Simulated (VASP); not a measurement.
# K (Im-3m) in VASP: notebook

The runs below take K through single point, with r2SCAN.

All numbers are computed with VASP 6.6.1; they aren't measurements. Logs are shortened: lines on timing, memory, paths and dates and some standing lists are left out, and cuts for length are marked.

## (1) The cell of the first run

Symmetry: Im-3m, No. 229, cubic system. Conventional cell: a = 5.305 Å, b = 5.305 Å, c = 5.305 Å, α = 90.00°, β = 90.00°, γ = 90.00°.

## (2) Single point, r2SCAN (74.67 Å³/atom)

POSCAR

```
K
1.0
   -2.6526987637      2.6526987637      2.6526987637
    2.6526987637     -2.6526987637      2.6526987637
    2.6526987637      2.6526987637     -2.6526987637
K
1
Direct
    0.0000000000      0.0000000000      0.0000000000
```

INCAR.step1

```
ALGO = Normal
EDIFF = 1E-5
ENCUT = 550
GGA = PE
GGA_COMPAT = F
ISMEAR = 0
LASPH = T
LCHARG = F
LREAL = F
LWAVE = T
NBANDS = 10
NELM = 120
PREC = Accurate
SIGMA = 0.05
```

INCAR.step2

```
ALGO = Normal
EDIFF = 1E-6
ENCUT = 550
GGA_COMPAT = F
ISIF = 2
ISMEAR = 0
ISTART = 1
LASPH = T
LCHARG = F
LMIXTAU = T
LREAL = F
LWAVE = F
METAGGA = R2SCAN
NBANDS = 10
NELM = 120
PREC = Accurate
SIGMA = 0.05
```

KPOINTS

```
k-points
0
Gamma
  12 12 12
```

Potentials or basis: VASP PAW PBE potentials, release 64 (K_sv).

Run with:

```sh
> cat potpaw_PBE.64/K_sv/POTCAR > POTCAR
> cp INCAR.step1 INCAR
> mpirun -np 1 vasp_std > vasp.out
> cp INCAR.step2 INCAR
> mpirun -np 1 vasp_std > vasp.out
```

OUTCAR:

```text
EDIFF = 1E-6
   ENCUT = 550
   ISIF = 2
   ISMEAR = 0
   ISTART = 1
   LASPH = T
   LREAL = F
   METAGGA = R2SCAN
   NELM = 120
   PREC = Accurate

 ion  position               nearest neighbor table
   1  0.000  0.000  0.000-

  LATTYP: Found a body centered cubic cell.
 ALAT       =     5.3053975274

  Lattice vectors:

 A1 = (  -2.6526987637,   2.6526987637,   2.6526987637)
 A2 = (   2.6526987637,  -2.6526987637,   2.6526987637)
 A3 = (   2.6526987637,   2.6526987637,  -2.6526987637)

Analysis of symmetry for initial positions (statically):
=====================================================================
 Subroutine PRICEL returns:
 Original cell was already a primitive cell.

 Routine SETGRP: Setting up the symmetry group for a
 body centered cubic supercell.

 Subroutine GETGRP returns: Found 48 space group operations
 (whereof 48 operations were pure point group operations)
 out of a pool of 48 trial point group operations.

The static configuration has the point symmetry O_h .

Analysis of symmetry for dynamics (positions and initial velocities):
=====================================================================
 Subroutine PRICEL returns:
 Original cell was already a primitive cell.

 Routine SETGRP: Setting up the symmetry group for a
 body centered cubic supercell.

 Subroutine GETGRP returns: Found 48 space group operations
 (whereof 48 operations were pure point group operations)
 out of a pool of 48 trial point group operations.

The dynamic configuration has the point symmetry O_h .

 Subroutine INISYM returns: Found 48 space group operations
 (whereof 48 operations are pure point group operations),
 and found     1 'primitive' translations

----------------------------------------------------------------------------------------

                                     Primitive cell

  volume of cell :      74.6662

  direct lattice vectors                    reciprocal lattice vectors
    -2.652698764  2.652698764  2.652698764     0.000000000  0.188487290  0.188487290
     2.652698764 -2.652698764  2.652698764     0.188487290  0.000000000  0.188487290
     2.652698764  2.652698764 -2.652698764     0.188487290  0.188487290  0.000000000

  length of vectors
     4.594609036  4.594609036  4.594609036     0.266561281  0.266561281  0.266561281

  position of ions in fractional coordinates (direct lattice)
     0.000000000  0.000000000  0.000000000

  ion indices of the primitive-cell ions
   primitive index   ion index
                 1           1

----------------------------------------------------------------------------------------

 KPOINTS: k-points

Automatic generation of k-mesh.
 Grid dimensions read from file:
 generate k-points for:   12   12   12

 Generating k-lattice:

  Cartesian coordinates                     Fractional coordinates (reciprocal lattice)
     0.000000000  0.015707274  0.015707274     0.083333333  0.000000000  0.000000000
     0.015707274  0.000000000  0.015707274     0.000000000  0.083333333  0.000000000
     0.015707274  0.015707274  0.000000000     0.000000000  0.000000000  0.083333333

  Length of vectors
     0.022213440  0.022213440  0.022213440

  Shift w.r.t. Gamma in fractional coordinates (k-lattice)
     0.000000000  0.000000000  0.000000000

 Subroutine IBZKPT returns following result:
 ===========================================

 Found     72 irreducible k-points:

 Following reciprocal coordinates:
            Coordinates               Weight
  0.000000  0.000000  0.000000      1.000000
  0.083333  0.000000  0.000000     12.000000
  0.166667  0.000000  0.000000     12.000000
  0.250000  0.000000  0.000000     12.000000
  0.333333  0.000000  0.000000     12.000000
  0.416667  0.000000  0.000000     12.000000
[... 16 lines left out ...]
  0.333333  0.083333  0.083333     24.000000
  0.416667  0.083333  0.083333     12.000000
 [... further k-points ...]
   k-points           NKPTS =     72   k-points in BZ     NKDIM =     72   number of bands    NBANDS=     10
   number of dos      NEDOS =    301   number of ions     NIONS =      1
   total plane-waves  NPLWV =  46656
   dimension x,y,z NGX =    36 NGY =   36 NGZ =   36
   dimension x,y,z NGXF=    72 NGYF=   72 NGZF=   72
   ions per type =               1
   NGX,Y,Z   is equivalent  to a cutoff of  13.03, 13.03, 13.03 a.u.
   NGXF,Y,Z  is equivalent  to a cutoff of  26.05, 26.05, 26.05 a.u.
 SYSTEM =  unknown system
   PREC   = accura    normal or accurate (medium, high low for compatibility)
   ISTART =      1    job   : 0-new  1-cont  2-samecut
   ICHARG =      0    charge: 1-file 2-atom 10-const
   ISPIN  =      1    spin polarized calculation?
   LNONCOLLINEAR =      F non collinear calculations
   LSORBIT =      F    spin-orbit coupling
   LASPH  =      T    aspherical Exc in radial PAW
   ENCUT  =  550.0 eV  40.42 Ry    6.36 a.u.   8.79  8.79  8.79*2*pi/ulx,y,z
   NELM   =    120;   NELMIN=  2; NELMDL=  0     # of ELM steps
   EDIFF  = 0.1E-05   stopping-criterion for ELM
   LREAL  =      F    real-space projection
   EDIFFG = 0.1E-04   stopping-criterion for IOM
   NSW    =      0    number of steps for IOM
   IBRION =     -1    ionic relax: 0-MD 1-quasi-New 2-CG
   NFREE  =      0    steps in history (QN), initial steepest desc. (CG)
   ISIF   =      2    stress and relaxation
   ISYM   =      2    0-nonsym 1-usesym 2-fastsym
   POTIM  = 0.5000    time-step for ionic-motion
   TEBEG  =    0.0;   TEEND  =   0.0 temperature during run
   PSTRESS=    0.0 pullay stress
   NELECT =       9.0000    total number of electrons
   NUPDOWN=      -1.0000    fix difference up-down
   EMIN   =  10.00;   EMAX   =-10.00  energy-range for DOS
   EFERMI =   0.00;   METHOD = LEGACY
   ISMEAR =     0;   SIGMA  =   0.05  broadening in eV -4-tet -1-fermi 0-gaus
   EFERMI_NEDOS =   21; number of points for ismear=-14 and -15
   IALGO  =     38    algorithm
   IMIX   =      4    mixing-type and parameters
     AMIX     =   0.40;   BMIX     =  1.00
     AMIX_MAG =   1.60;   BMIX_MAG =  1.00
  volume/ion in A,a.u.               =      74.67       503.87
  Fermi-wavevector in a.u.,A,eV,Ry     =   0.808688  1.528199  8.897890  0.653976
  Thomas-Fermi vector in A             =   1.917540
   LORBIT       =      0    0 simple, 1 ext, 2 COOP (PROOUT), +10 PAW based schemes
   METAGGA = R2SCAN    functional components
   LHFCALC =     F    Hartree Fock is set to
   AEXX    =    0.0000 exact exchange contribution
   IVDW    =     0    specifies the selected vdW correction
   LEPSILON=     F    determine dielectric tensor
   LRPA    =     F    only Hartree local field effects (RPA)
 non-spin polarized calculation
 Gauss-broadening in eV      SIGMA  =   0.05
  energy-cutoff  :      550.00
  volume of cell :       74.67
 maximum number of plane-waves:      2214
   NGX = 17   NGY = 17   NGZ = 17

 number of electron       9.0000001 magnetization

 Free energy of the ion-electron system (eV)
  ---------------------------------------------------
  ext. energy  EPLUGINS =         0.00000000
  ---------------------------------------------------
  free energy    TOTEN  =        -6.01092946 eV

  energy without entropy =       -6.00940326  energy(sigma->0) =       -6.01016636

 E-fermi :  -0.1204     XC(G=0):  -5.8681

 val. band max:       -0.1383184243   @ k =   0.2500   0.2500   0.0000
 cond. band min:      -0.0650173340   @ k =   0.3333   0.1667   0.0000
 fundamental gap:      0.0733010904
 Fermi energy:        -0.1204470165

 k-point     1 :       0.0000    0.0000    0.0000
  band No.  band energies     occupation
      1     -33.7624      2.00000
      2     -16.4350      2.00000
      3     -16.4350      2.00000
      4     -16.4350      2.00000
      5      -2.3779      2.00000
      6       4.6398      0.00000
      7       4.6399      0.00000
      8       4.6399      0.00000
      9       5.5918      0.00000
     10       5.5918      0.00000

 k-point     2 :       0.0833    0.0000    0.0000
  band No.  band energies     occupation
      1     -33.7621      2.00000
      2     -16.4395      2.00000
      3     -16.4365      2.00000
      4     -16.4350      2.00000
      5      -2.2870      2.00000
      6       4.4872      0.00000
      7       4.5108      0.00000
      8       4.7111      0.00000
      9       5.4142      0.00000
     10       5.5607      0.00000

 k-point     3 :       0.1667    0.0000    0.0000
  band No.  band energies     occupation
      1     -33.7614      2.00000
      2     -16.4517      2.00000
      3     -16.4405      2.00000
      4     -16.4350      2.00000
      5      -2.0180      2.00000
      6       3.9073      0.00000
      7       4.2129      0.00000
      8       4.9232      0.00000
      9       5.3279      0.00000
     10       5.5086      0.00000

 k-point     4 :       0.2500    0.0000    0.0000
  band No.  band energies     occupation
      1     -33.7604      2.00000
      2     -16.4682      2.00000
      3     -16.4459      2.00000
      4     -16.4350      2.00000
      5      -1.5824      2.00000
      6       3.0916      0.00000
      7       3.8870      0.00000
      8       5.2705      0.00000
      9       5.4072      0.00000
     10       5.5080      0.00000

 k-point     5 :       0.3333    0.0000    0.0000
  band No.  band energies     occupation
      1     -33.7594      2.00000
      2     -16.4846      2.00000
      3     -16.4514      2.00000
      4     -16.4351      2.00000
      5      -0.9987      2.00000
      6       2.2256      0.00000
      7       3.6177      0.00000
      8       5.4473      0.00000
      9       5.6086      0.00000
     10       5.7441      0.00000

 k-point     6 :       0.4167    0.0000    0.0000
  band No.  band energies     occupation
      1     -33.7586      2.00000
      2     -16.4964      2.00000
      3     -16.4554      2.00000
      4     -16.4351      2.00000
      5      -0.2926      2.00000
      6       1.3553      0.00000
      7       3.4450      0.00000
      8       5.3651      0.00000
      9       5.8342      0.00000
     10       6.3314      0.00000
[... 183 lines left out ...]
 k-point    21 :       0.1667    0.0833    0.0833
  band No.  band energies     occupation
      1     -33.7601      2.00000
      2     -16.4732      2.00000
      3     -16.4442      2.00000
      4     -16.4386      2.00000
      5      -1.4116      2.00000
      6       3.0602      0.00000
      7       3.4074      0.00000
      8       5.2510      0.00000
      9       5.5712      0.00000
     10       5.7027      0.00000

 k-point    22 :       0.2500    0.0833    0.0833
  band No.  band energies     occupation
      1     -33.7592      2.00000
      2     -16.4851      2.00000
      3     -16.4514      2.00000
      4     -16.4389      2.00000
      5      -0.8351      2.00000
      6       2.2780      0.00000
      7       3.1453      0.00000
      8       5.3191      0.00000
      9       5.7402      0.00000
     10       5.8558      0.00000

 k-point    23 :       0.3333    0.0833    0.0833
  band No.  band energies     occupation
      1     -33.7585      2.00000
      2     -16.4933      2.00000
      3     -16.4572      2.00000
      4     -16.4392      2.00000
      5      -0.1388      1.39722
      6       1.4609      0.00000
      7       2.9843      0.00000
      8       5.1508      0.00000
      9       6.0111      0.00000
     10       6.0390      0.00000

 k-point    24 :       0.4167    0.0833    0.0833
  band No.  band energies     occupation
      1     -33.7583      2.00000
      2     -16.4961      2.00000
      3     -16.4593      2.00000
      4     -16.4392      2.00000
      5       0.6347      0.00000
      6       0.6475      0.00000
      7       2.9301      0.00000
      8       5.0516      0.00000
      9       6.1564      0.00000
     10       6.1741      0.00000

 [... further k-points ...]

------------------------ aborting loop because EDIFF is reached ----------------------------------------

  FORCE on cell =-STRESS in cart. coord.  units (eV):
  Direction    XX          YY          ZZ          XY          YZ          ZX
  --------------------------------------------------------------------------------------
  -------------------------------------------------------------------------------------
  Total        0.0314188      0.0314188      0.0314188      0.0000000     -0.0000000     -0.0000000
  in kB        0.6741801      0.6741801      0.6741801      0.0000000     -0.0000000     -0.0000000
  external PRESSURE =       0.6741801 kB  Pullay stress =       0.0000000 kB

 VOLUME and BASIS-vectors are now :
 -----------------------------------------------------------------------------
  energy-cutoff  :      550.00
  volume of cell :       74.67
      direct lattice vectors                 reciprocal lattice vectors
    -2.652698764  2.652698764  2.652698764     0.000000000  0.188487290  0.188487290
     2.652698764 -2.652698764  2.652698764     0.188487290  0.000000000  0.188487290
     2.652698764  2.652698764 -2.652698764     0.188487290  0.188487290  0.000000000

 POSITION                                       TOTAL-FORCE (eV/Angst)
 -----------------------------------------------------------------------------------
      0.00000      0.00000      0.00000         0.000000     -0.000000      0.000000
 -----------------------------------------------------------------------------------
    total drift:                               -0.000000      0.000000      0.000000

  FREE ENERGIE OF THE ION-ELECTRON SYSTEM (eV)
  ---------------------------------------------------
  free  energy   TOTEN  =        -6.0109294646 eV

  energy  without entropy=       -6.0094032595  energy(sigma->0) =       -6.01016636
```

Wall time 2.7 min (1 thread of Intel Xeon 8481C, shared host); peak memory 0.24 GiB.

What came out:

| Property | Result |
| --- | --- |
| Free energy | -6.0109 eV |
| Pressure | 0.1 GPa |
| Band gap on the k mesh | zero (an odd number of electrons rules out a gap without spin polarisation) |

Caveat: the PAW data sets were made with another functional, which shifts forces and pressure a little.

## (3) Single point, r2SCAN

This run uses another cell than the first one, of 76.49 Å³/atom.

POSCAR

```
K
1.0
   -2.6741247405      2.6741247405      2.6741247405
    2.6741247405     -2.6741247405      2.6741247405
    2.6741247405      2.6741247405     -2.6741247405
K
1
Direct
    0.0000000000      0.0000000000      0.0000000000
```

INCAR.step1

```
SYSTEM = K
  PREC = Accurate
  ENCUT = 550
  ISMEAR = 0
  SIGMA = 0.05
  LREAL = .False.
  LASPH = .True.
  NELM = 120
  NBANDS = 10
  GGA = PE
  ALGO = Normal
  EDIFF = 1E-5
  LWAVE = .True.
  LCHARG = .False.
  GGA_COMPAT = .False.
```

INCAR.step2

```
SYSTEM = K
  PREC = Accurate
  ENCUT = 550
  EDIFF = 1E-6
  ISMEAR = 0
  SIGMA = 0.05
  LREAL = .False.
  LASPH = .True.
  NELM = 120
  ALGO = Normal
  ISIF = 2
  LWAVE = .False.
  LCHARG = .False.
  METAGGA = R2SCAN
  LMIXTAU = .True.
  NBANDS = 10
  ISTART = 1
  GGA_COMPAT = .False.
```

KPOINTS

```
regular mesh
0
Gamma
  12 12 12
  0 0 0
```

Potentials or basis: VASP PAW PBE potentials, release 64 (K_sv).

Run with:

```sh
> cat potpaw_PBE.64/K_sv/POTCAR > POTCAR
> cp INCAR.step1 INCAR
> mpirun -np 1 vasp_std > vasp.out
> cp INCAR.step2 INCAR
> mpirun -np 1 vasp_std > vasp.out
```

OUTCAR:

```text
SYSTEM = K
   PREC = Accurate
   ENCUT = 550
   EDIFF = 1E-6
   ISMEAR = 0
   LREAL = .False.
   LASPH = .True.
   NELM = 120
   ISIF = 2
   METAGGA = R2SCAN
   ISTART = 1

 ion  position               nearest neighbor table
   1  0.000  0.000  0.000-

  LATTYP: Found a body centered cubic cell.
 ALAT       =     5.3482494810

  Lattice vectors:

 A1 = (  -2.6741247405,   2.6741247405,   2.6741247405)
 A2 = (   2.6741247405,  -2.6741247405,   2.6741247405)
 A3 = (   2.6741247405,   2.6741247405,  -2.6741247405)

Analysis of symmetry for initial positions (statically):
=====================================================================
 Subroutine PRICEL returns:
 Original cell was already a primitive cell.

 Routine SETGRP: Setting up the symmetry group for a
 body centered cubic supercell.

 Subroutine GETGRP returns: Found 48 space group operations
 (whereof 48 operations were pure point group operations)
[... 164 lines left out ...]
 val. band max:       -0.1896797320   @ k =   0.2500   0.2500   0.0000
 cond. band min:      -0.1170236402   @ k =   0.3333   0.1667  -0.0000
 fundamental gap:      0.0726560919
 Fermi energy:        -0.1715441984

 k-point     1 :       0.0000    0.0000    0.0000
  band No.  band energies     occupation
      1     -33.8301      2.00000
      2     -16.5041      2.00000
      3     -16.5041      2.00000
      4     -16.5041      2.00000
      5      -2.3958      2.00000
      6       4.5643      0.00000
      7       4.5643      0.00000
      8       4.5643      0.00000
      9       5.5028      0.00000
     10       5.5028      0.00000
[... 287 lines left out ...]
 k-point    24 :       0.4167    0.0833    0.0833
  band No.  band energies     occupation
      1     -33.8264      2.00000
      2     -16.5602      2.00000
      3     -16.5265      2.00000
      4     -16.5079      2.00000
      5       0.5718      0.00000
      6       0.5941      0.00000
      7       2.8681      0.00000
      8       4.9223      0.00000
      9       6.0375      0.00000
     10       6.0782      0.00000

 [... further k-points ...]

------------------------ aborting loop because EDIFF is reached ----------------------------------------

  FORCE on cell =-STRESS in cart. coord.  units (eV):
  Direction    XX          YY          ZZ          XY          YZ          ZX
  --------------------------------------------------------------------------------------
  -------------------------------------------------------------------------------------
  Total       -0.0098172     -0.0098172     -0.0098172     -0.0000000     -0.0000000      0.0000000
  in kB       -0.2056340     -0.2056340     -0.2056340     -0.0000000     -0.0000000      0.0000000
  external PRESSURE =      -0.2056340 kB  Pullay stress =       0.0000000 kB

 VOLUME and BASIS-vectors are now :
 -----------------------------------------------------------------------------
  energy-cutoff  :      550.00
  volume of cell :       76.49
      direct lattice vectors                 reciprocal lattice vectors
    -2.674124740  2.674124740  2.674124740     0.000000000  0.186977067  0.186977067
     2.674124740 -2.674124740  2.674124740     0.186977067  0.000000000  0.186977067
     2.674124740  2.674124740 -2.674124740     0.186977067  0.186977067  0.000000000

 POSITION                                       TOTAL-FORCE (eV/Angst)
 -----------------------------------------------------------------------------------
      0.00000      0.00000      0.00000         0.000000      0.000000      0.000000
 -----------------------------------------------------------------------------------
    total drift:                               -0.000000      0.000000      0.000000

  FREE ENERGIE OF THE ION-ELECTRON SYSTEM (eV)
  ---------------------------------------------------
  free  energy   TOTEN  =        -6.0114941488 eV

  energy  without entropy=       -6.0099527083  energy(sigma->0) =       -6.01072343
```

It took 3.2 min on 1 thread of Intel Xeon 8481C, shared host; peak memory 0.24 GiB.

What came out:

- Free energy: -6.0115 eV
- Pressure: 0.0 GPa
- Band gap on the k mesh: zero (an odd number of electrons rules out a gap without spin polarisation)

Caveat: the PAW data sets were made with another functional, which shifts forces and pressure a little.

The gap in the log of VASP goes by the Fermi energy; the results here count the filled bands.